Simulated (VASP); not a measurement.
Here is a VASP 6.6.1 calculation.

INCAR

```
SYSTEM = Au
  PREC = Accurate
  ENCUT = 520
  EDIFF = 1E-7
  ISMEAR = 0
  SIGMA = 0.15
  LREAL = .FALSE.
  LASPH = .TRUE.
  NELM = 100
  ALGO = Fast
  ISIF = 2
  LWAVE = .FALSE.
  LCHARG = .TRUE.
  GGA = PS
  LELF = .TRUE.
  LVHAR = .TRUE.
  NBANDS = 54
```

KPOINTS

```
Automatic mesh
0
G
  10 10 10
  0 0 0
```

The input POSCAR:

```
Au
1.0
   -3.3145380000      3.3145380000     -3.3145380000
    3.3145380000     -3.3145380000     -3.3145380000
   -3.3145380000     -3.3145380000      3.3145380000
Au
8
Direct
    0.5000000000      0.5000000000      0.4608078681
    0.5000000000      0.5000000000      0.0000000000
    0.0000000000      0.5000000000      0.5000000000
    0.0000000000      0.5000000000      0.0000000000
    0.5000000000      0.0000000000      0.5000000000
    0.5000000000      0.0000000000      0.0000000000
    0.0000000000      0.0000000000      0.5000000000
    0.0000000000      0.0000000000      0.0000000000
```

Potentials or basis: VASP PAW PBE potentials, release 64 (Au).

Command:

```sh
$ cat potpaw_PBE.64/Au/POTCAR > POTCAR
$ mpirun -np 1 vasp_std > vasp.out
```

Problem. What does it give for the band gap on the k mesh?

Solution. Zero (bands 44 and 45 overlap by 2.13 eV).

Problem. Estimate the pressure.

Solution. -8.8 GPa.

Forces in eV/Å, atoms in the order of the input:
```
Au  -0.770 -0.770  0.770
Au   0.646  0.646 -0.646
Au  -0.215  0.146 -0.146
Au   0.081 -0.017  0.017
Au   0.146 -0.215 -0.146
Au  -0.017  0.081  0.017
Au  -0.017 -0.017 -0.081
Au   0.146  0.146  0.215
```

Caveat: the cell differs from its parent crystal (atom 1 (Au) moved +0.225 Å towards its neighbour atom 2 (Au) at 2.870 Å); the cell stands under tension; the PAW data sets were made with another functional, which shifts forces and pressure a little; spin-orbit coupling is left out, which moves the levels of the heavy elements.

Run time: the PBEsol single point behind this (8 atoms in its input) needed 14 min of wall time on one MPI rank of Intel Xeon 6975P-C (Granite Rapids). The host was shared, so the time is rough.
